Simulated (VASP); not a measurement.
## W: single point with PBEsol

W:

```
W
1.0
     5.03204    0.00000    0.00000
     0.00000    5.03204    0.00000
     0.00000    0.00000    4.83076
W
8
Direct
  0.00000 0.00000 0.00000
  0.50000 0.50000 0.50000
  0.00000 0.50000 0.25000
  0.00000 0.50000 0.75000
  0.25000 0.00000 0.50000
  0.75000 0.00000 0.50000
  0.50000 0.75000 0.00000
  0.50000 0.25000 0.00000
```

This cell differs from its parent crystal: strain +0.000 along x and y, -0.040 along z.

```
Program                : VASP 6.6.1
Task                   : single point
Functional             : PBEsol
Potentials or basis    : VASP PAW PBE potentials, release 64 (W_sv)
Cutoff                 : 520 eV
k mesh                 : 8 × 8 × 8
Occupations            : gaussian, width 0.15 eV
Spin                   : no spin polarisation
Dipole correction      : no
Further INCAR settings : ALGO = Fast; EDIFF = 1e-06; NBANDS = 66
```

The pressure is 15.8 GPa and the largest force is 0.076 eV/Å. The band gap on the k mesh is zero (bands 56 and 57 overlap by 1.09 eV).

Forces on the atoms (eV/Å):
```
W    0.000  0.000  0.000
W    0.000  0.000  0.000
W    0.000  0.000  0.000
W    0.000  0.000  0.000
W    0.076  0.000  0.000
W   -0.076  0.000  0.000
W    0.000  0.076  0.000
W    0.000 -0.076  0.000
```

Stress tensor (GPa, compression positive):
```
 8.14  0.00  0.00
 0.00  8.14  0.00
 0.00  0.00 31.01
```

Levels at points of the mesh, in eV from the Fermi level:
```tsv
k point	band 54	band 55	band 56	band 57	band 58	band 59
(0.00, 0.00, 0.00)	-1.40	-0.59	-0.59	-0.56	1.63	1.72
(0.50, 0.00, 0.00)	-1.09	-1.01	-0.60	0.59	0.62	0.85
(0.50, 0.50, 0.00)	-1.10	-1.10	0.44	0.51	0.51	0.73
(0.00, 0.00, 0.50)	-1.12	-1.02	-1.02	0.41	0.41	0.78
(0.50, 0.00, 0.50)	-1.12	-1.01	0.23	0.24	0.31	0.58
(0.50, 0.50, 0.50)	-1.41	-1.11	-1.11	1.30	1.30	1.47
```

Run time: 17 min on 1 thread of AMD EPYC 7R43 64-Core Processor (Zen 3) (shared host), peak memory 0.46 GiB.

Caveat: the cell differs from its parent crystal (strain +0.000 along x and y, -0.040 along z); the stress differs along the axes, from 8 to 31 GPa; the PAW data sets were made with another functional, which shifts forces and pressure a little; spin-orbit coupling is left out, which moves the levels of the heavy elements.
